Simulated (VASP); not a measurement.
A run of VASP 6.6.1:

INCAR

```
SYSTEM = ZnNi
PREC = Accurate
ENCUT = 600
EDIFF = 1E-7
ISMEAR = -1
SIGMA = 0.15
LREAL = .FALSE.
LASPH = .TRUE.
NELM = 120
ALGO = Normal
ISIF = 3
LWAVE = .FALSE.
LCHARG = .FALSE.
IBRION = 2
NSW = 80
EDIFFG = -0.001
PSTRESS = 20.0
GGA_COMPAT = .FALSE.
NELMIN = 4
```

The input KPOINTS:

```
regular mesh
0
G
  14 14 14
  0 0 0
```

POSCAR

```
ZnNi
1.0
    2.8076521721      0.0000000000      0.0000000000
    0.0000000000      2.8076521721      0.0000000000
    0.0000000000      0.0000000000      2.8076521721
Zn Ni
1 1
Direct
    0.5000000000      0.5000000000      0.5000000000
    0.0000000000      0.0000000000      0.0000000000
```

Potentials or basis: VASP PAW LDA potentials, release 64 (Zn, Ni).

Command:

```sh
$ cat potpaw_LDA.64/Zn/POTCAR potpaw_LDA.64/Ni/POTCAR > POTCAR
$ mpirun -np 1 vasp_std > vasp.out
```

Hardware: 1 thread of Intel Xeon 8481C, with other jobs on the host.

Estimate the wall time of this run.

Wall time 60 s on 1 thread of Intel Xeon 8481C (shared host), peak memory 0.18 GiB. Counts: scf iterations 29, k points 120, ion steps 3.
